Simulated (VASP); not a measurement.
# GaPt3 (Pm-3m) in VASP: a series of runs

Runs on GaPt3. Level: LDA. Tasks: relaxation of cell and atoms, single point.

Program: VASP 6.6.1. These are calculated values, not measurements. Logs are shortened: lines on timing, memory, paths and dates and some standing lists are left out, and cuts for length are marked.

### Step 1. The cell of the first run

It takes space group Pm-3m (No. 221, cubic). Conventional cell: a = 3.910 Å, b = 3.910 Å, c = 3.910 Å, α = 90.00°, β = 90.00°, γ = 90.00°. Within 3.6 Å of Ga (site symmetry m-3m) lie 12 Pt at 2.76 Å. Pt (site symmetry 4/mmm) has 4 Ga at 2.76 Å and 8 Pt at 2.76 Å within 3.6 Å.

### Step 2. Relaxation of cell and atoms, LDA

INCAR reads:

```
PREC = Accurate
ENCUT = 500
EDIFF = 1E-7
ISMEAR = -1
SIGMA = 0.05
LREAL = F
LASPH = T
NELM = 120
ALGO = Normal
ISIF = 3
LWAVE = F
LCHARG = F
IBRION = 2
NSW = 70
EDIFFG = -0.005
GGA_COMPAT = F
NELMIN = 4
```

KPOINTS reads:

```
regular mesh
0
Gamma
  9 9 9
```

POSCAR reads:

```
GaPt3
1.0
    3.9098775800      0.0000000000      0.0000000000
    0.0000000000      3.9098775800      0.0000000000
    0.0000000000      0.0000000000      3.9098775800
Ga Pt
1 3
Direct
    0.0000000000      0.0000000000      0.0000000000
    0.0000000000      0.5000000000      0.5000000000
    0.5000000000      0.5000000000      0.0000000000
    0.5000000000      0.0000000000      0.5000000000
```

Potentials or basis: VASP PAW LDA potentials, release 64 (Ga_d, Pt).

Launch:

```
$ cat potpaw_LDA.64/Ga_d/POTCAR potpaw_LDA.64/Pt/POTCAR > POTCAR
$ mpirun -np 1 vasp_std > vasp.out
```

OUTCAR:

```text
PREC = Accurate
   ENCUT = 500
   EDIFF = 1E-7
   ISMEAR = -1
   LREAL = F
   LASPH = T
   NELM = 120
   ISIF = 3
   IBRION = 2
   NSW = 70
   EDIFFG = -0.005
   NELMIN = 4

 ion  position               nearest neighbor table
   1  0.000  0.000  0.000-   2 2.76   3 2.76   4 2.76   2 2.76   4 2.76   2 2.76   3 2.76   2 2.76
                             3 2.76   4 2.76   4 2.76   3 2.76
   2  0.000  0.500  0.500-   1 2.76   3 2.76   4 2.76   1 2.76   3 2.76   1 2.76   4 2.76   1 2.76
                             3 2.76   4 2.76   3 2.76   4 2.76
   3  0.500  0.500  0.000-   1 2.76   2 2.76   4 2.76   2 2.76   4 2.76   1 2.76   4 2.76   4 2.76
                             1 2.76   2 2.76   2 2.76   1 2.76
   4  0.500  0.000  0.500-   1 2.76   2 2.76   3 2.76   1 2.76   3 2.76   2 2.76   3 2.76   3 2.76
                             1 2.76   2 2.76   1 2.76   2 2.76

  LATTYP: Found a simple cubic cell.
 ALAT       =     3.9098775800

  Lattice vectors:

 A1 = (   3.9098775800,   0.0000000000,   0.0000000000)
 A2 = (   0.0000000000,   3.9098775800,   0.0000000000)
 A3 = (   0.0000000000,   0.0000000000,   3.9098775800)

Analysis of symmetry for initial positions (statically):
=====================================================================
 Subroutine PRICEL returns:
 Original cell was already a primitive cell.

 Routine SETGRP: Setting up the symmetry group for a
 simple cubic supercell.

 Subroutine GETGRP returns: Found 48 space group operations
 (whereof 48 operations were pure point group operations)
 out of a pool of 48 trial point group operations.

The static configuration has the point symmetry O_h .

Analysis of symmetry for dynamics (positions and initial velocities):
=====================================================================
 Subroutine PRICEL returns:
 Original cell was already a primitive cell.

 Routine SETGRP: Setting up the symmetry group for a
 simple cubic supercell.

 Subroutine GETGRP returns: Found 48 space group operations
 (whereof 48 operations were pure point group operations)
 out of a pool of 48 trial point group operations.

The dynamic configuration has the point symmetry O_h .

 Subroutine INISYM returns: Found 48 space group operations
 (whereof 48 operations are pure point group operations),
 and found     1 'primitive' translations

----------------------------------------------------------------------------------------

                                     Primitive cell

  volume of cell :      59.7709

  direct lattice vectors                    reciprocal lattice vectors
     3.909877580  0.000000000  0.000000000     0.255762483  0.000000000  0.000000000
     0.000000000  3.909877580  0.000000000     0.000000000  0.255762483  0.000000000
     0.000000000  0.000000000  3.909877580     0.000000000  0.000000000  0.255762483

  length of vectors
     3.909877580  3.909877580  3.909877580     0.255762483  0.255762483  0.255762483

  position of ions in fractional coordinates (direct lattice)
     0.000000000  0.000000000  0.000000000
     0.000000000  0.500000000  0.500000000
     0.500000000  0.500000000  0.000000000
     0.500000000  0.000000000  0.500000000

  ion indices of the primitive-cell ions
   primitive index   ion index
                 1           1
                 2           2
                 3           3
                 4           4

----------------------------------------------------------------------------------------

 KPOINTS: regular mesh

Automatic generation of k-mesh.
 Grid dimensions read from file:
 generate k-points for:    9    9    9

 Generating k-lattice:

  Cartesian coordinates                     Fractional coordinates (reciprocal lattice)
     0.028418054  0.000000000  0.000000000     0.111111111  0.000000000  0.000000000
     0.000000000  0.028418054  0.000000000     0.000000000  0.111111111  0.000000000
     0.000000000  0.000000000  0.028418054     0.000000000  0.000000000  0.111111111

  Length of vectors
     0.028418054  0.028418054  0.028418054

  Shift w.r.t. Gamma in fractional coordinates (k-lattice)
     0.000000000  0.000000000  0.000000000

 Subroutine IBZKPT returns following result:
 ===========================================

 Found     35 irreducible k-points:

 Following reciprocal coordinates:
            Coordinates               Weight
  0.000000  0.000000  0.000000      1.000000
  0.111111  0.000000  0.000000      6.000000
  0.222222  0.000000  0.000000      6.000000
  0.333333  0.000000  0.000000      6.000000
  0.444444  0.000000  0.000000      6.000000
  0.111111  0.111111  0.000000     12.000000
[... 16 lines left out ...]
  0.333333  0.333333  0.111111     24.000000
  0.444444  0.333333  0.111111     48.000000
 [... further k-points ...]
   k-points           NKPTS =     35   k-points in BZ     NKDIM =     35   number of bands    NBANDS=     25
   number of dos      NEDOS =    301   number of ions     NIONS =      4
   total plane-waves  NPLWV =  27000
   dimension x,y,z NGX =    30 NGY =   30 NGZ =   30
   dimension x,y,z NGXF=    60 NGYF=   60 NGZF=   60
   ions per type =               1   3
   NGX,Y,Z   is equivalent  to a cutoff of  12.76, 12.76, 12.76 a.u.
   NGXF,Y,Z  is equivalent  to a cutoff of  25.51, 25.51, 25.51 a.u.
 SYSTEM =  unknown system
   PREC   = accura    normal or accurate (medium, high low for compatibility)
   ISTART =      0    job   : 0-new  1-cont  2-samecut
   ICHARG =      2    charge: 1-file 2-atom 10-const
   ISPIN  =      1    spin polarized calculation?
   LNONCOLLINEAR =      F non collinear calculations
   LSORBIT =      F    spin-orbit coupling
   LASPH  =      T    aspherical Exc in radial PAW
   ENCUT  =  500.0 eV  36.75 Ry    6.06 a.u.   7.13  7.13  7.13*2*pi/ulx,y,z
   NELM   =    120;   NELMIN=  4; NELMDL= -5     # of ELM steps
   EDIFF  = 0.1E-06   stopping-criterion for ELM
   LREAL  =      F    real-space projection
   EDIFFG = -.5E-02   stopping-criterion for IOM
   NSW    =     70    number of steps for IOM
   IBRION =      2    ionic relax: 0-MD 1-quasi-New 2-CG
   NFREE  =      1    steps in history (QN), initial steepest desc. (CG)
   ISIF   =      3    stress and relaxation
   ISYM   =      2    0-nonsym 1-usesym 2-fastsym
   POTIM  = 0.5000    time-step for ionic-motion
   TEBEG  =    0.0;   TEEND  =   0.0 temperature during run
   PSTRESS=    0.0 pullay stress
   NELECT =      43.0000    total number of electrons
   NUPDOWN=      -1.0000    fix difference up-down
   EMIN   =  10.00;   EMAX   =-10.00  energy-range for DOS
   EFERMI =   0.00;   METHOD = LEGACY
   ISMEAR =    -1;   SIGMA  =   0.05  broadening in eV -4-tet -1-fermi 0-gaus
   EFERMI_NEDOS =   21; number of points for ismear=-14 and -15
   IALGO  =     38    algorithm
   IMIX   =      4    mixing-type and parameters
     AMIX     =   0.40;   BMIX     =  1.00
     AMIX_MAG =   1.60;   BMIX_MAG =  1.00
  volume/ion in A,a.u.               =      14.94       100.84
  Fermi-wavevector in a.u.,A,eV,Ry     =   1.466902  2.772043 29.277044  2.151802
  Thomas-Fermi vector in A             =   2.582584
   LORBIT       =      0    0 simple, 1 ext, 2 COOP (PROOUT), +10 PAW based schemes
   GGA     = CA    functional components
   LHFCALC =     F    Hartree Fock is set to
   AEXX    =    0.0000 exact exchange contribution
   IVDW    =     0    specifies the selected vdW correction
   LEPSILON=     F    determine dielectric tensor
   LRPA    =     F    only Hartree local field effects (RPA)
 conjugate gradient relaxation of ions
 non-spin polarized calculation
  energy-cutoff  :      500.00
  volume of cell :       59.77
 maximum number of plane-waves:      1528
 NGX is ok and might be reduce to    30

--------------------------------------- Ionic step        1  -------------------------------------------

 number of electron      42.9999992 magnetization

 Free energy of the ion-electron system (eV)
  ---------------------------------------------------
  ext. energy  EPLUGINS =         0.00000000
  ---------------------------------------------------
  free energy    TOTEN  =       -27.88653659 eV

  energy without entropy =      -27.86620646  energy(sigma->0) =      -27.87637153

------------------------ aborting loop because EDIFF is reached ----------------------------------------

  FORCE on cell =-STRESS in cart. coord.  units (eV):
  Direction    XX          YY          ZZ          XY          YZ          ZX
  --------------------------------------------------------------------------------------
  -------------------------------------------------------------------------------------
  Total       -2.9291115     -2.9291115     -2.9291115     -0.0000000      0.0000000     -0.0000000
  in kB      -78.5157901    -78.5157901    -78.5157901     -0.0000000      0.0000000     -0.0000000
  external PRESSURE =     -78.5157901 kB  Pullay stress =       0.0000000 kB
[... 99 lines left out ...]
  energy  without entropy=      -27.9154007612  energy(sigma->0) =      -27.92503621

--------------------------------------- Ionic step        4  -------------------------------------------

 number of electron      42.9999984 magnetization

 Free energy of the ion-electron system (eV)
  ---------------------------------------------------
  ext. energy  EPLUGINS =         0.00000000
  ---------------------------------------------------
  free energy    TOTEN  =       -27.93470658 eV

  energy without entropy =      -27.91546132  energy(sigma->0) =      -27.92508395

 E-fermi :  10.7369     XC(G=0): -13.6480

 val. band max:       10.7224131038   @ k =   0.3333   0.2222   0.1111
 cond. band min:      10.7381369878   @ k =   0.0000   0.0000   0.0000
 fundamental gap:      0.0157238840
 Fermi energy:        10.7368967495

 k-point     1 :       0.0000    0.0000    0.0000
  band No.  band energies     occupation
      1      -4.1434      2.00000
      2      -4.1434      2.00000
      3      -4.1209      2.00000
      4      -4.1209      2.00000
      5      -4.1209      2.00000
      6      -0.5632      2.00000
[... 661 lines left out ...]
     24      13.0242      0.00000
     25      15.3641      0.00000

 [... further k-points ...]

------------------------ aborting loop because EDIFF is reached ----------------------------------------

  FORCE on cell =-STRESS in cart. coord.  units (eV):
  Direction    XX          YY          ZZ          XY          YZ          ZX
  --------------------------------------------------------------------------------------
  -------------------------------------------------------------------------------------
  Total       -0.0080520     -0.0080520     -0.0080520      0.0000000      0.0000000     -0.0000000
  in kB       -0.2229109     -0.2229109     -0.2229109      0.0000000      0.0000000     -0.0000000
  external PRESSURE =      -0.2229109 kB  Pullay stress =       0.0000000 kB
[... 19 lines left out ...]
  FREE ENERGIE OF THE ION-ELECTRON SYSTEM (eV)
  ---------------------------------------------------
  free  energy   TOTEN  =       -27.9347065801 eV

  energy  without entropy=      -27.9154613244  energy(sigma->0) =      -27.92508395

 reached required accuracy - stopping structural energy minimisation
```

Run time: 2 min. Hardware: 1 thread of Intel Xeon (Emerald Rapids), shared host; peak memory 0.19 GiB.

Results:

```yaml
Free_energy: -27.9347 eV
Relaxed_volume: 14.47 Å³/atom
Relaxed_cell: a = 3.868 Å, b = 3.868 Å, c = 3.868 Å, α = 90.00°, β = 90.00°, γ = 90.00°
Space_group_after_relaxing_to_0.1_Å: Pm-3m (No. 221)
Energy_gained_by_relaxing: 12.0 meV/atom
Ionic_steps: 4
Pressure_after_relaxing: 0.0 GPa
Band_gap_on_the_k_mesh: zero (an odd number of electrons rules out a gap without spin polarisation)
```

The path:
| step | energy change (eV) | largest force (eV/Å) | pressure (GPa) | volume (Å³) |
| --- | --- | --- | --- | --- |
| 1 | 0.0000 | 0.0000 | -7.85 | 59.77 |
| 2 | 0.2483 | 0.0000 | 24.43 | 53.66 |
| 3 | -0.0481 | 0.0000 | -0.23 | 57.92 |
| 4 | -0.0482 | 0.0000 | -0.02 | 57.87 |

Final structure:
```cif
data_structure
_symmetry_space_group_name_H-M 'P 1'
_symmetry_Int_Tables_number 1
_cell_length_a 3.8681
_cell_length_b 3.8681
_cell_length_c 3.8681
_cell_angle_alpha 90.000
_cell_angle_beta 90.000
_cell_angle_gamma 90.000
_cell_volume 57.87
loop_
_atom_site_label
_atom_site_type_symbol
_atom_site_fract_x
_atom_site_fract_y
_atom_site_fract_z
_atom_site_occupancy
Ga1 Ga 0.00000 0.00000 0.00000 1
Pt1 Pt 0.00000 0.50000 0.50000 1
Pt2 Pt 0.50000 0.50000 0.00000 1
Pt3 Pt 0.50000 0.00000 0.50000 1
```

Levels at points of the mesh, in eV from the Fermi level:
| k point | band 18 | band 19 | band 20 | band 21 | band 22 | band 23 | band 24 | band 25 |
| --- | --- | --- | --- | --- | --- | --- | --- | --- |
| (0.00, 0.00, 0.00) | 0.00 | 0.00 | 0.00 | 0.20 | 0.69 | 0.69 | 0.69 | 4.37 |

Caveat: spin-orbit coupling is left out, which moves the levels of the heavy elements.

### Step 3. Single point, LDA

This run uses another cell than the first one, of 14.42 Å³/atom.

INCAR reads:

```
SYSTEM = GaPt3
PREC = Accurate ; ENCUT = 520
EDIFF = 1E-6 ; ISMEAR = -1
SIGMA = 0.05 ; LREAL = .False.
LASPH = .True. ; NELM = 80
ALGO = Normal ; ISIF = 2
LWAVE = .False. ; LCHARG = .False.
NBANDS = 30
```

KPOINTS reads:

```
Automatic mesh
0
Gamma
  9 9 9
  0 0 0
```

POSCAR reads:

```
GaPt3
1.0
    3.8637768010      0.0000000000      0.0000000000
    0.0000000000      3.8637768010      0.0000000000
    0.0000000000      0.0000000000      3.8637768010
Ga Pt
1 3
Direct
    0.0000000000      0.0000000000      0.0000000000
    0.0000000000      0.5000000000      0.5000000000
    0.5000000000      0.5000000000      0.0000000000
    0.5000000000      0.0000000000      0.5000000000
```

Potentials or basis: VASP PAW LDA potentials, release 64 (Ga_d, Pt).

Launch:

```
$ cat potpaw_LDA.64/Ga_d/POTCAR potpaw_LDA.64/Pt/POTCAR > POTCAR
$ mpirun -np 1 vasp_std > vasp.out
```

Run time: 40 s. Hardware: 1 thread of Intel Xeon 8481C, shared host; peak memory 0.19 GiB.

It converged, with:

* Free energy: -27.9329 eV
* Pressure: 0.9 GPa
* Band gap on the k mesh: zero (an odd number of electrons rules out a gap without spin polarisation)

Levels at points of the mesh, in eV from the Fermi level:
| k point | band 17 | band 18 | band 19 | band 20 | band 21 | band 22 | band 23 | band 24 | band 25 | band 26 |
| --- | --- | --- | --- | --- | --- | --- | --- | --- | --- | --- |
| (0.00, 0.00, 0.00) | -0.84 | -0.01 | -0.01 | -0.01 | 0.20 | 0.70 | 0.70 | 0.70 | 4.40 | 7.93 |

Caveat: spin-orbit coupling is left out, which moves the levels of the heavy elements.

The gap in the log of VASP goes by the Fermi energy; the results here count the filled bands.